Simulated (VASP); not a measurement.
# Si4O in VASP: single point with PBE+D3(BJ)

Aim: the single point of Si4O with PBE+D3(BJ).

Program: VASP 6.6.1. These are calculated values, not measurements. Logs are shortened: lines on timing, memory, paths and dates and some standing lists are left out, and cuts for length are marked.

## 1. The cell of the first run

The cell holds a slab with vacuum, 5 atoms: a = 3.833 Å, b = 3.833 Å, c = 21.103 Å, α = 90.00°, β = 90.00°, γ = 90.00°.

## 2. Single point, PBE+D3(BJ), collinear spin, ferromagnetic start

Contents of INCAR:

```
SYSTEM = Si4O
  PREC = Accurate
  ENCUT = 520
  EDIFF = 1E-6
  ISMEAR = 0
  SIGMA = 0.05
  LREAL = .FALSE.
  LASPH = .TRUE.
  NELM = 150
  ALGO = Normal
  ISIF = 2
  LWAVE = .FALSE.
  LCHARG = .FALSE.
  ISPIN = 2
  MAGMOM = 0 0 0 0 2
  LORBIT = 11
  LDIPOL = .TRUE.
  IDIPOL = 3
  DIPOL = 0.5 0.5 0.327
  GGA = PE
  IVDW = 12
  NBANDS = 23
```

Contents of KPOINTS:

```
Automatic mesh
0
G
  7 7 1
  0 0 0
```

Contents of POSCAR:

```
Si4O
1.0
    3.8333442603      0.0000000000      0.0000000000
    0.0000000000      3.8333442603      0.0000000000
    0.0000000000      0.0000000000     21.1034818054
Si O
4 1
Direct
    0.0000000000      0.5000000000      0.1895421825
    0.0000000000      0.0000000000      0.2537634268
    0.5000000000      0.0000000000      0.3207061911
    0.5000000000      0.5000000000      0.3839879068
    1.0000000000      1.0000000000      0.4882361072
```

Potentials or basis: VASP PAW PBE potentials, release 64 (Si, O).

Launch:

```
> cat potpaw_PBE.64/Si/POTCAR potpaw_PBE.64/O/POTCAR > POTCAR
> mpirun -np 1 vasp_std > vasp.out
```

OUTCAR:

```text
SYSTEM = Si4O
   PREC = Accurate
   ENCUT = 520
   EDIFF = 1E-6
   ISMEAR = 0
   LREAL = .FALSE.
   LASPH = .TRUE.
   NELM = 150
   ISIF = 2
   ISPIN = 2
   LORBIT = 11
   GGA = PE
   IVDW = 12
 IVDW          = 12

 ion  position               nearest neighbor table
   1  0.000  0.500  0.190-   2 2.35   2 2.35
   2  0.000  0.000  0.254-   1 2.35   1 2.35   3 2.38   3 2.38
   3  0.500  0.000  0.321-   4 2.34   4 2.34   2 2.38   2 2.38
   4  0.500  0.500  0.384-   3 2.34   3 2.34
   5  0.000  0.000  0.488-

  LATTYP: Found a simple tetragonal cell.
 ALAT       =     3.8333442603
 C/A-ratio  =     5.5052404304

  Lattice vectors:

 A1 = (   3.8333442603,   0.0000000000,   0.0000000000)
 A2 = (   0.0000000000,   3.8333442603,   0.0000000000)
 A3 = (   0.0000000000,   0.0000000000,  21.1034818054)

Analysis of symmetry for initial positions (statically):
=====================================================================
 Subroutine PRICEL returns:
 Original cell was already a primitive cell.

 Routine SETGRP: Setting up the symmetry group for a
 simple tetragonal supercell.

 Subroutine GETGRP returns: Found  4 space group operations
 (whereof  4 operations were pure point group operations)
 out of a pool of 16 trial point group operations.

The static configuration has the point symmetry C_2v.

Analysis of symmetry for dynamics (positions and initial velocities):
=====================================================================
 Subroutine PRICEL returns:
 Original cell was already a primitive cell.

 Routine SETGRP: Setting up the symmetry group for a
 simple tetragonal supercell.

 Subroutine GETGRP returns: Found  4 space group operations
 (whereof  4 operations were pure point group operations)
 out of a pool of 16 trial point group operations.

The dynamic configuration has the point symmetry C_2v.

Analysis of structural, dynamic, and magnetic symmetry:
=====================================================================
 Subroutine PRICEL returns:
 Original cell was already a primitive cell.

 Routine SETGRP: Setting up the symmetry group for a
 simple tetragonal supercell.

 Subroutine GETGRP returns: Found  4 space group operations
 (whereof  4 operations were pure point group operations)
 out of a pool of 16 trial point group operations.

The overall configuration has the point symmetry C_2v.

 Subroutine INISYM returns: Found  4 space group operations
 (whereof  4 operations are pure point group operations),
 and found     1 'primitive' translations

----------------------------------------------------------------------------------------

                                     Primitive cell

  volume of cell :     310.1057

  direct lattice vectors                    reciprocal lattice vectors
     3.833344260  0.000000000  0.000000000     0.260868822  0.000000000  0.000000000
     0.000000000  3.833344260  0.000000000     0.000000000  0.260868822  0.000000000
     0.000000000  0.000000000 21.103481805     0.000000000  0.000000000  0.047385546

  length of vectors
     3.833344260  3.833344260 21.103481805     0.260868822  0.260868822  0.047385546

  position of ions in fractional coordinates (direct lattice)
     0.000000000  0.500000000  0.189542182
     0.000000000  0.000000000  0.253763427
     0.500000000  0.000000000  0.320706191
     0.500000000  0.500000000  0.383987907
     0.000000000  0.000000000  0.488236107

  ion indices of the primitive-cell ions
   primitive index   ion index
                 1           1
                 2           2
                 3           3
                 4           4
                 5           5

----------------------------------------------------------------------------------------

 KPOINTS: Automatic mesh

Automatic generation of k-mesh.
 Grid dimensions read from file:
 generate k-points for:    7    7    1

 Generating k-lattice:

  Cartesian coordinates                     Fractional coordinates (reciprocal lattice)
     0.037266975  0.000000000  0.000000000     0.142857143  0.000000000  0.000000000
     0.000000000  0.037266975  0.000000000     0.000000000  0.142857143  0.000000000
     0.000000000  0.000000000  0.047385546     0.000000000  0.000000000  1.000000000

  Length of vectors
     0.037266975  0.037266975  0.047385546

  Shift w.r.t. Gamma in fractional coordinates (k-lattice)
     0.000000000  0.000000000  0.000000000

 Subroutine IBZKPT returns following result:
 ===========================================

 Found     16 irreducible k-points:

 Following reciprocal coordinates:
            Coordinates               Weight
  0.000000  0.000000  0.000000      1.000000
  0.142857  0.000000  0.000000      2.000000
  0.000000  0.142857  0.000000      2.000000
  0.285714  0.000000  0.000000      2.000000
  0.000000  0.285714  0.000000      2.000000
  0.428571  0.000000  0.000000      2.000000
[... 8 lines left out ...]
 -0.285714  0.428571  0.000000      4.000000
  0.428571  0.428571  0.000000      4.000000
   k-points           NKPTS =     16   k-points in BZ     NKDIM =     16   number of bands    NBANDS=     23
   number of dos      NEDOS =    301   number of ions     NIONS =      5
   total plane-waves  NPLWV = 144000
   dimension x,y,z NGX =    30 NGY =   30 NGZ =  160
   dimension x,y,z NGXF=    60 NGYF=   60 NGZF=  320
   ions per type =               4   1
   NGX,Y,Z   is equivalent  to a cutoff of  13.01, 13.01, 12.60 a.u.
   NGXF,Y,Z  is equivalent  to a cutoff of  26.02, 26.02, 25.21 a.u.
 SYSTEM =  Si4O
   PREC   = accura    normal or accurate (medium, high low for compatibility)
   ISTART =      0    job   : 0-new  1-cont  2-samecut
   ICHARG =      2    charge: 1-file 2-atom 10-const
   ISPIN  =      2    spin polarized calculation?
   LNONCOLLINEAR =      F non collinear calculations
   LSORBIT =      F    spin-orbit coupling
   LASPH  =      T    aspherical Exc in radial PAW
   ENCUT  =  520.0 eV  38.22 Ry    6.18 a.u.   7.13  7.13 39.24*2*pi/ulx,y,z
   NELM   =    150;   NELMIN=  2; NELMDL= -5     # of ELM steps
   EDIFF  = 0.1E-05   stopping-criterion for ELM
   LREAL  =      F    real-space projection
   EDIFFG = 0.1E-04   stopping-criterion for IOM
   NSW    =      0    number of steps for IOM
   IBRION =     -1    ionic relax: 0-MD 1-quasi-New 2-CG
   NFREE  =      0    steps in history (QN), initial steepest desc. (CG)
   ISIF   =      2    stress and relaxation
   ISYM   =      2    0-nonsym 1-usesym 2-fastsym
   POTIM  = 0.5000    time-step for ionic-motion
   TEBEG  =    0.0;   TEEND  =   0.0 temperature during run
   PSTRESS=    0.0 pullay stress
   NELECT =      22.0000    total number of electrons
   NUPDOWN=      -1.0000    fix difference up-down
   EMIN   =  10.00;   EMAX   =-10.00  energy-range for DOS
   EFERMI =   0.00;   METHOD = LEGACY
   ISMEAR =     0;   SIGMA  =   0.05  broadening in eV -4-tet -1-fermi 0-gaus
   EFERMI_NEDOS =   21; number of points for ismear=-14 and -15
   IALGO  =     38    algorithm
   IMIX   =      4    mixing-type and parameters
     AMIX     =   0.40;   BMIX     =  1.00
     AMIX_MAG =   1.60;   BMIX_MAG =  1.00
  volume/ion in A,a.u.               =      62.02       418.54
  Fermi-wavevector in a.u.,A,eV,Ry     =   0.677713  1.280692  6.249086  0.459295
  Thomas-Fermi vector in A             =   1.755403
   LORBIT       =     11    0 simple, 1 ext, 2 COOP (PROOUT), +10 PAW based schemes
   GGA     = PE    functional components
   LHFCALC =     F    Hartree Fock is set to
   AEXX    =    0.0000 exact exchange contribution
   IVDW    =    12    specifies the selected vdW correction
   LEPSILON=     F    determine dielectric tensor
   LRPA    =     F    only Hartree local field effects (RPA)
 spin polarized calculation
 Gauss-broadening in eV      SIGMA  =   0.05
  energy-cutoff  :      520.00
  volume of cell :      310.11
 maximum number of plane-waves:      8388
 NGX is ok and might be reduce to    30

 dipolmoment           0.000000      0.000000     -0.000016 electrons x Angstroem

 number of electron      22.0000004 magnetization       1.8987880

 dipolmoment           0.000000      0.000000      0.169969 electrons x Angstroem

 Free energy of the ion-electron system (eV)
  ---------------------------------------------------
  ext. energy  EPLUGINS =         0.00000000
  ---------------------------------------------------
  free energy    TOTEN  =       -20.38436730 eV

  energy without entropy =      -20.37222614  energy(sigma->0) =      -20.37829672

 E-fermi :  -3.0383     XC(G=0):  -3.7873

 val. band max:       -3.0392579400   @ k =   0.4286   0.2857   0.0000
 cond. band min:      -3.0343823379   @ k =  -0.1429   0.4286   0.0000
 fundamental gap:      0.0048756021
 Fermi energy:        -3.0383275294

 spin component 1

 k-point     1 :       0.0000    0.0000    0.0000
  band No.  band energies     occupation
      1     -20.5685      1.00000
      2     -13.9138      1.00000
      3     -11.7660      1.00000
      4      -8.4278      1.00000
      5      -6.0544      1.00000
      6      -5.6706      1.00000
[... 15 lines left out ...]
     22       3.7952      0.00000
     23       4.4852      0.00000

 k-point     2 :       0.1429    0.0000    0.0000
  band No.  band energies     occupation
      1     -20.5636      1.00000
      2     -13.7532      1.00000
      3     -11.7173      1.00000
      4      -8.3365      1.00000
      5      -6.0504      1.00000
      6      -6.0462      1.00000
[... 15 lines left out ...]
     22       3.8920      0.00000
     23       4.0069      0.00000
[... 336 lines left out ...]
     22       4.7102      0.00000
     23       5.5861      0.00000

 k-point    16 :       0.4286    0.4286    0.0000
  band No.  band energies     occupation
      1     -20.5197      1.00000
      2     -11.1520      1.00000
      3     -10.3442      1.00000
      4      -9.5760      1.00000
      5      -9.1285      1.00000
      6      -6.3387      1.00000
[... 15 lines left out ...]
     22       5.7585      0.00000
     23       6.1837      0.00000
 Fermi energy:        -3.0383275294

 spin component 2

 k-point     1 :       0.0000    0.0000    0.0000
  band No.  band energies     occupation
      1     -17.6671      1.00000
      2     -13.8829      1.00000
      3     -11.7261      1.00000
      4      -8.3760      1.00000
      5      -4.9436      1.00000
      6      -4.6963      1.00000
[... 15 lines left out ...]
     22       3.9933      0.00000
     23       4.5970      0.00000

 k-point     2 :       0.1429    0.0000    0.0000
  band No.  band energies     occupation
      1     -17.6594      1.00000
      2     -13.7220      1.00000
      3     -11.6776      1.00000
      4      -8.2857      1.00000
      5      -5.9467      1.00000
      6      -4.8291      1.00000
[... 15 lines left out ...]
     22       3.9757      0.00000
     23       4.0767      0.00000
[... 336 lines left out ...]
     22       4.7424      0.00000
     23       5.6995      0.00000

 k-point    16 :       0.4286    0.4286    0.0000
  band No.  band energies     occupation
      1     -17.5948      1.00000
      2     -11.1271      1.00000
      3     -10.3132      1.00000
      4      -9.5165      1.00000
      5      -9.0978      1.00000
      6      -6.1624      1.00000
[... 15 lines left out ...]
     22       5.8255      0.00000
     23       6.2671      0.00000

------------------------ aborting loop because EDIFF is reached ----------------------------------------

 vacuum level on the upper side and lower side of the slab       (xc-potential included)         1.029        -1.096

 Edisp (eV)   -1.00562

 E8    (eV) :    -0.4285

  FORCE on cell =-STRESS in cart. coord.  units (eV):
  Direction    XX          YY          ZZ          XY          YZ          ZX
  --------------------------------------------------------------------------------------
  -------------------------------------------------------------------------------------
  Total      -4.61355    -1.76646    -1.93742     0.00000     0.00000     0.00000
  in kB     -23.83617    -9.12649   -10.00978     0.00000     0.00000     0.00000
  external pressure =      -14.32 kB  Pullay stress =        0.00 kB

 VOLUME and BASIS-vectors are now :
 -----------------------------------------------------------------------------
  energy-cutoff  :      520.00
  volume of cell :      310.11
      direct lattice vectors                 reciprocal lattice vectors
     3.833344260  0.000000000  0.000000000     0.260868822  0.000000000  0.000000000
     0.000000000  3.833344260  0.000000000     0.000000000  0.260868822  0.000000000
     0.000000000  0.000000000 21.103481805     0.000000000  0.000000000  0.047385546

 POSITION                                       TOTAL-FORCE (eV/Angst)
 -----------------------------------------------------------------------------------
      0.00000      1.91667      4.00000         0.000000      0.000000      0.019991
      0.00000      0.00000      5.35529         0.000000      0.000000      0.163673
      1.91667      0.00000      6.76802         0.000000      0.000000     -0.087290
      1.91667      1.91667      8.10348         0.000000      0.000000      0.581595
      0.00000      0.00000     10.30348         0.000000      0.000000     -0.677969
 -----------------------------------------------------------------------------------
    total drift:                               -0.000000      0.000000      0.000423

  FREE ENERGIE OF THE ION-ELECTRON SYSTEM (eV)
  ---------------------------------------------------
  free  energy   TOTEN  =       -21.3899887662 eV

  energy  without entropy=      -21.3778475993  energy(sigma->0) =      -21.38391818

 vacuum level on the upper side and lower side of the slab         4.395         2.272

 total charge

# of ion       s       p       d       tot
------------------------------------------
    1        0.864   0.720   0.000   1.584
    2        0.775   0.895   0.000   1.670
    3        0.777   0.896   0.000   1.673
    4        0.868   0.686   0.000   1.553
    5        1.619   2.966   0.000   4.586
--------------------------------------------------
tot          4.902   6.163   0.000  11.065

 magnetization (x)

# of ion       s       p       d       tot
------------------------------------------
    1       -0.000   0.004   0.000   0.004
    2        0.002  -0.005   0.000  -0.003
    3        0.004   0.017   0.000   0.021
    4        0.027   0.034   0.000   0.060
    5        0.014   1.372   0.000   1.386
--------------------------------------------------
tot          0.046   1.421   0.000   1.468
```

It took 19 min on 1 thread of Intel Xeon 6975P-C, shared host; peak memory 0.59 GiB.

Results:

| Item | Value |
| --- | --- |
| Free energy | -21.3900 eV |
| Largest force | 0.678 eV/Å |
| Net moment | 1.90 μB per cell |
| Site moments | Si +0.00, -0.00, +0.02, +0.06; O +1.39 μB |
| Valence electrons inside the program's atomic spheres | Si 1.58, 1.67, 1.55 (each value once); O 4.59 |
| Dispersion energy per atom | -0.201 eV |

Forces in eV/Å, atoms in the order of the input:
```
Si   0.000  0.000  0.020
Si   0.000  0.000  0.164
Si   0.000  0.000 -0.087
Si   0.000  0.000  0.582
O    0.000  0.000 -0.678
```
